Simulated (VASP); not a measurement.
# NiO (Fm-3m) in VASP: notebook

NiO is run at these levels: PBEsol-based screened hybrid with 25 % exact exchange, HSE06, r2SCAN+D4, PBE, r2SCAN+D3(BJ); tasks: single point.

Everything below comes from runs of VASP 6.6.1. Logs are shortened: lines on timing, memory, paths and dates and some standing lists are left out, and cuts for length are marked.

## Step 1: The cell of the first run

It takes space group Fm-3m (No. 225, cubic). The conventional cell has a = 4.172 Å, b = 4.172 Å, c = 4.172 Å, α = 90.00°, β = 90.00°, γ = 90.00°. Ni (site symmetry m-3m) has 6 O at 2.09 Å within 2.8 Å. Within 2.8 Å of O (site symmetry m-3m) lie 6 Ni at 2.09 Å.

## Step 2: Single point, PBEsol-based screened hybrid with 25 % exact exchange, collinear spin, ferromagnetic start

Input file POSCAR:

```
NiO
1.0
    0.0000000000      2.0859016414      2.0859016414
    2.0859016414      0.0000000000      2.0859016414
    2.0859016414      2.0859016414      0.0000000000
Ni O
1 1
Direct
    0.0000000000      0.0000000000      0.0000000000
    0.5000000000      0.5000000000      0.5000000000
```

Input file INCAR.step1:

```
PREC = Accurate
ENCUT = 640
EDIFF = 1E-5
ISMEAR = -1
SIGMA = 0.05
LREAL = False
LASPH = True
NELM = 200
ALGO = Normal
ISIF = 2
LWAVE = True
LCHARG = False
ISPIN = 2
MAGMOM = 1 0
LORBIT = 11
LMAXMIX = 4
NBANDS = 19
GGA = PE
GGA_COMPAT = False
KPAR = 8
```

Input file INCAR.step2:

```
PREC = Accurate
ENCUT = 640
EDIFF = 1E-6
ISMEAR = -1
SIGMA = 0.05
LREAL = False
LASPH = True
NELM = 200
ALGO = Normal
ISIF = 2
LWAVE = False
LCHARG = False
ISPIN = 2
MAGMOM = 1 0
LORBIT = 11
LMAXMIX = 4
GGA = PS
LHFCALC = True
AEXX = 0.25
HFSCREEN = 0.207
PRECFOCK = Normal
NBANDS = 19
ISTART = 1
GGA_COMPAT = False
KPAR = 8
```

Input file KPOINTS:

```
Automatic mesh
0
Gamma
  6 6 6
```

Potentials or basis: VASP PAW PBE potentials, release 64 (Ni, O).

Command:

```console
cat potpaw_PBE.64/Ni/POTCAR potpaw_PBE.64/O/POTCAR > POTCAR
cp INCAR.step1 INCAR
mpirun -np 8 vasp_std > vasp.out
cp INCAR.step2 INCAR
mpirun -np 8 vasp_std > vasp.out
```

OUTCAR:

```text
PREC = Accurate
   ENCUT = 640
   EDIFF = 1E-6
   ISMEAR = -1
   LREAL = False
   LASPH = True
   NELM = 200
   ISIF = 2
   ISPIN = 2
   LORBIT = 11
   GGA = PS
   LHFCALC = True
   AEXX = 0.25
   HFSCREEN = 0.207
   PRECFOCK = Normal
   ISTART = 1

 ion  position               nearest neighbor table
   1  0.000  0.000  0.000-   2 2.09   2 2.09   2 2.09   2 2.09   2 2.09   2 2.09
   2  0.500  0.500  0.500-   1 2.09   1 2.09   1 2.09   1 2.09   1 2.09   1 2.09

  LATTYP: Found a face centered cubic cell.
 ALAT       =     4.1718032828

  Lattice vectors:

 A1 = (   0.0000000000,   2.0859016414,   2.0859016414)
 A2 = (   2.0859016414,   0.0000000000,   2.0859016414)
 A3 = (   2.0859016414,   2.0859016414,   0.0000000000)

Analysis of symmetry for initial positions (statically):
=====================================================================
 Subroutine PRICEL returns:
 Original cell was already a primitive cell.

 Routine SETGRP: Setting up the symmetry group for a
 face centered cubic supercell.

 Subroutine GETGRP returns: Found 48 space group operations
 (whereof 48 operations were pure point group operations)
 out of a pool of 48 trial point group operations.

The static configuration has the point symmetry O_h .

Analysis of symmetry for dynamics (positions and initial velocities):
=====================================================================
 Subroutine PRICEL returns:
 Original cell was already a primitive cell.

 Routine SETGRP: Setting up the symmetry group for a
 face centered cubic supercell.

 Subroutine GETGRP returns: Found 48 space group operations
 (whereof 48 operations were pure point group operations)
 out of a pool of 48 trial point group operations.

The dynamic configuration has the point symmetry O_h .

Analysis of structural, dynamic, and magnetic symmetry:
=====================================================================
 Subroutine PRICEL returns:
 Original cell was already a primitive cell.

 Routine SETGRP: Setting up the symmetry group for a
 face centered cubic supercell.

 Subroutine GETGRP returns: Found 48 space group operations
 (whereof 48 operations were pure point group operations)
 out of a pool of 48 trial point group operations.

The overall configuration has the point symmetry O_h .

 Subroutine INISYM returns: Found 48 space group operations
 (whereof 48 operations are pure point group operations),
 and found     1 'primitive' translations

[... 116 lines left out ...]
   NKREDZ  =     1    reduce k-point grid by
   AEXX    =    0.2500 exact exchange contribution
   HFSCREEN=    0.2070 screening length (either q_TF or 0.3 A-1)
   HFSCREENC=   0.2070 screening length for correlation (either q_TF or 0.3 A-1)
   ENCUTFOCK=  -1.0 apply spherical cutoff to Coloumb kernel
   IVDW    =     0    specifies the selected vdW correction
   LEPSILON=     F    determine dielectric tensor
   LRPA    =     F    only Hartree local field effects (RPA)
 spin polarized calculation
  energy-cutoff  :      640.00
  volume of cell :       18.15
 maximum number of plane-waves:       692
  NGX = 20; NGY = 20; NGZ = 20

 number of electron      16.0000001 magnetization       2.0028139

 Free energy of the ion-electron system (eV)
  ---------------------------------------------------
  ext. energy  EPLUGINS =         0.00000000
  ---------------------------------------------------
  free energy    TOTEN  =       -16.87108676 eV

  energy without entropy =      -16.87108676  energy(sigma->0) =      -16.87108676

 E-fermi :   7.4500     XC(G=0): -10.5216

 val. band max:        6.3327446864   @ k =   0.5000   0.0000   0.0000
 cond. band min:       9.0921608816   @ k =   0.0000   0.0000   0.0000
 fundamental gap:      2.7594161952
 Fermi energy:         7.4499920482

 spin component 1

 k-point     1 :       0.0000    0.0000    0.0000
  band No.  band energies     occupation
      1     -15.0156      1.00000
      2       1.3379      1.00000
      3       1.3379      1.00000
      4       2.2018      1.00000
      5       2.2018      1.00000
      6       2.2018      1.00000
[... 328 lines left out ...]
      5       2.1437      1.00000
      6       3.1269      1.00000
[... 11 lines left out ...]
     18      41.7663      0.00000
     19      44.4567      0.00000
 Fermi energy:         7.4499920482

 spin component 2

 k-point     1 :       0.0000    0.0000    0.0000
  band No.  band energies     occupation
      1     -14.4575      1.00000
      2       3.4380      1.00000
      3       3.4382      1.00000
      4       3.4384      1.00000
      5       4.7219      1.00000
      6       4.7219      1.00000
[... 329 lines left out ...]
      6       4.4965      1.00000
[... 11 lines left out ...]
     18      41.8730      0.00000
     19      44.8304      0.00000

------------------------ aborting loop because EDIFF is reached ----------------------------------------

  FORCE on cell =-STRESS in cart. coord.  units (eV):
  Direction    XX          YY          ZZ          XY          YZ          ZX
  --------------------------------------------------------------------------------------
  -------------------------------------------------------------------------------------
  Total       -0.4135262     -0.4135262     -0.4135262     -0.0000000     -0.0000000      0.0000000
  in kB      -36.5007821    -36.5007821    -36.5007821     -0.0000000     -0.0000000      0.0000000
  external PRESSURE =     -36.5007821 kB  Pullay stress =       0.0000000 kB

 VOLUME and BASIS-vectors are now :
 -----------------------------------------------------------------------------
  energy-cutoff  :      640.00
  volume of cell :       18.15
      direct lattice vectors                 reciprocal lattice vectors
     0.000000000  2.085901641  2.085901641    -0.239704495  0.239704495  0.239704495
     2.085901641  0.000000000  2.085901641     0.239704495 -0.239704495  0.239704495
     2.085901641  2.085901641  0.000000000     0.239704495  0.239704495 -0.239704495

 POSITION                                       TOTAL-FORCE (eV/Angst)
 -----------------------------------------------------------------------------------
      0.00000      0.00000      0.00000         0.000000      0.000000      0.000000
      2.08590      2.08590      2.08590        -0.000000     -0.000000     -0.000000
 -----------------------------------------------------------------------------------
    total drift:                                0.000000      0.000000      0.000000

  FREE ENERGIE OF THE ION-ELECTRON SYSTEM (eV)
  ---------------------------------------------------
  free  energy   TOTEN  =       -16.8710867560 eV

  energy  without entropy=      -16.8710867560  energy(sigma->0) =      -16.87108676

 total charge

# of ion       s       p       d       tot
------------------------------------------
    1        0.336   0.432   8.152   8.920
    2        1.542   3.503   0.000   5.045
--------------------------------------------------
tot          1.878   3.935   8.152  13.964

 magnetization (x)

# of ion       s       p       d       tot
------------------------------------------
    1        0.005   0.007   1.717   1.730
    2        0.028   0.212   0.000   0.240
--------------------------------------------------
tot          0.033   0.218   1.717   1.969
```

Run time: 4.9 min. Hardware: 8 MPI ranks of Intel Xeon 6975P-C (Granite Rapids), shared host; peak memory 0.25 GiB.

Results:

```yaml
Free_energy: -16.8711 eV
Pressure: -3.7 GPa
Band_gap_on_the_k_mesh: 2.76 eV (least direct gap 3.81 eV)
Net_moment: 2.00 μB per cell
Site_moments: Ni +1.73; O +0.24 μB
Valence_electrons_inside_the_program's_atomic_spheres: Ni 8.92; O 5.04
```

Caveat: the k points lie up to 0.43 Å⁻¹ apart; the PAW data sets were made with another functional, which shifts forces and pressure a little; a cell with one magnetic atom can't hold antiferromagnetic order, which such compounds often take.

## Step 3: Single point, HSE06, collinear spin, ferromagnetic start

POSCAR is that of step 2.

Input file INCAR.step1:

```
SYSTEM = NiO
ALGO = Normal
EDIFF = 1E-5
ENCUT = 520
GGA = PE
ISIF = 2
ISMEAR = -1
ISPIN = 2
KPAR = 4
LASPH = .True.
LCHARG = .False.
LMAXMIX = 4
LORBIT = 11
LREAL = .False.
LWAVE = .True.
MAGMOM = 1 0
NBANDS = 19
NELM = 150
PREC = Accurate
SIGMA = 0.05
```

Input file INCAR.step2:

```
SYSTEM = NiO
ALGO = Normal
EDIFF = 1E-7
ENCUT = 520
GGA = PE
HFSCREEN = 0.2079
ISIF = 2
ISMEAR = -1
ISPIN = 2
ISTART = 1
KPAR = 4
LASPH = .True.
LCHARG = .False.
LHFCALC = .True.
LMAXMIX = 4
LORBIT = 11
LREAL = .False.
LWAVE = .False.
MAGMOM = 1 0
NBANDS = 19
NELM = 150
PREC = Accurate
PRECFOCK = Normal
SIGMA = 0.05
```

Input file KPOINTS:

```
k-points
0
Gamma
  8 8 8
  0 0 0
```

Potentials or basis: VASP PAW PBE potentials, release 64 (Ni, O).

Command:

```console
cat potpaw_PBE.64/Ni/POTCAR potpaw_PBE.64/O/POTCAR > POTCAR
cp INCAR.step1 INCAR
mpirun -np 4 vasp_std > vasp.out
cp INCAR.step2 INCAR
mpirun -np 4 vasp_std > vasp.out
```

Wall time 2 h (4 MPI ranks of Intel Xeon Platinum 8259CL at 2.50GHz (Skylake/Cascade Lake), shared host); peak memory 0.27 GiB.

Results (log left out):

```yaml
Free_energy: -16.2799 eV
Pressure: 3.7 GPa
Band_gap_on_the_k_mesh: 2.96 eV (least direct gap 4.08 eV)
Net_moment: 2.00 μB per cell
Site_moments: Ni +1.74; O +0.23 μB
Valence_electrons_inside_the_program's_atomic_spheres: Ni 8.90; O 5.07
```

Levels at points of the mesh, in eV from the valence-band top:
Spin up:
| k point | band 7 | band 8 | band 9 | band 10 | band 11 | band 12 |
| --- | --- | --- | --- | --- | --- | --- |
| (0.00, 0.00, 0.00) | -2.36 | -2.36 | -2.36 | 3.67 | 20.09 | 21.17 |
| (0.50, 0.00, 0.00) | -2.60 | 0.00 | 0.00 | 7.68 | 12.85 | 16.37 |
| (0.50, 0.50, 0.00) | -3.84 | -3.21 | -3.21 | 8.39 | 13.36 | 14.04 |
Spin down:
| k point | band 5 | band 6 | band 7 | band 8 | band 9 | band 10 |
| --- | --- | --- | --- | --- | --- | --- |
| (0.00, 0.00, 0.00) | -1.60 | -1.60 | -1.60 | 2.96 | 2.96 | 4.13 |
| (0.50, 0.00, 0.00) | -1.75 | -1.75 | -1.40 | 5.96 | 5.96 | 7.88 |
| (0.50, 0.50, 0.00) | -3.18 | -1.92 | -1.92 | 3.54 | 4.20 | 8.95 |

Caveat: the cell stands under pressure; the PAW data sets were made with another functional, which shifts forces and pressure a little; a cell with one magnetic atom can't hold antiferromagnetic order, which such compounds often take.

## Step 4: Single point, r2SCAN+D4, collinear spin, ferromagnetic start

This run uses another cell than the first one, of 9.62 Å³/atom.

Input file POSCAR:

```
NiO
1.0
    0.0000000000      2.1268120599      2.1268120599
    2.1268120599      0.0000000000      2.1268120599
    2.1268120599      2.1268120599      0.0000000000
Ni O
1 1
Direct
    0.0000000000      0.0000000000      0.0000000000
    0.5000000000      0.5000000000      0.5000000000
```

Input file INCAR.step1:

```
ALGO = Normal ; EDIFF = 1E-5
ENCUT = 770 ; GGA = PE
GGA_COMPAT = False ; ISMEAR = -1
ISPIN = 2 ; LASPH = True
LCHARG = False ; LMAXMIX = 4
LREAL = False ; LWAVE = True
MAGMOM = 1 0 ; NBANDS = 23
NELM = 200 ; PREC = Accurate
SIGMA = 0.05
```

Input file INCAR.step2:

```
ALGO = Normal ; EDIFF = 1E-6
ENCUT = 770 ; GGA_COMPAT = False
ISIF = 2 ; ISMEAR = -1
ISPIN = 2 ; ISTART = 1
IVDW = 13 ; LASPH = True
LCHARG = False ; LMAXMIX = 4
LMIXTAU = True ; LORBIT = 11
LREAL = False ; LWAVE = False
MAGMOM = 1 0 ; METAGGA = R2SCAN
NBANDS = 23 ; NELM = 200
PREC = Accurate ; SIGMA = 0.05
VDW_A1 = 0.51559235 ; VDW_A2 = 5.77342911
VDW_S6 = 1.0 ; VDW_S8 = 0.6018749
```

Input file KPOINTS:

```
k-points
0
Gamma
  11 11 11
```

Potentials or basis: VASP PAW PBE potentials, release 64 (Ni_sv_GW, O).

Command:

```console
cat potpaw_PBE.64/Ni_sv_GW/POTCAR potpaw_PBE.64/O/POTCAR > POTCAR
cp INCAR.step1 INCAR
mpirun -np 1 vasp_std > vasp.out
cp INCAR.step2 INCAR
mpirun -np 1 vasp_std > vasp.out
```

Run time: 6.3 min. Hardware: 1 thread of Intel Xeon Platinum 8488C (Sapphire Rapids), shared host; peak memory 0.25 GiB.

It converged, with:

| Property | Result |
| --- | --- |
| Free energy | -21.3441 eV |
| Pressure | -10.5 GPa |
| Band gap on the k mesh | 1.04 eV (least direct gap 1.88 eV) |
| Net moment | 2.00 μB per cell |
| Site moments | Ni +1.71; O +0.26 μB |
| Valence electrons inside the program's atomic spheres | Ni 16.06; O 5.02 |
| Dispersion energy per atom | -0.125 eV |

Levels at points of the mesh, in eV from the valence-band top:
Spin up:
```tsv
k point	band 9	band 10	band 11	band 12	band 13	band 14	band 15	band 16	band 17	band 18
(0.00, 0.00, 0.00)	-2.85	-2.85	-2.47	-2.47	-2.47	1.96	18.63	19.33	19.33	19.33
```
Spin down:
```
           k point  band 8  band 9  band 10  band 11  band 12  band 13  band 14  band 15
(0.00, 0.00, 0.00)   -1.97   -1.84    -1.84    -1.84     1.04     1.04     2.51    18.72
```

Caveat: the cell stands under tension; the PAW data sets were made with another functional, which shifts forces and pressure a little; an odd mesh through Γ misses points on the zone boundary, where band edges can lie; a cell with one magnetic atom can't hold antiferromagnetic order, which such compounds often take. r2SCAN opens gaps a little over a GGA but as a rule still falls short of measured ones.

(Part 1 of 2 ends here.)

The gap in the log of VASP goes by the Fermi energy; the results here count the filled bands.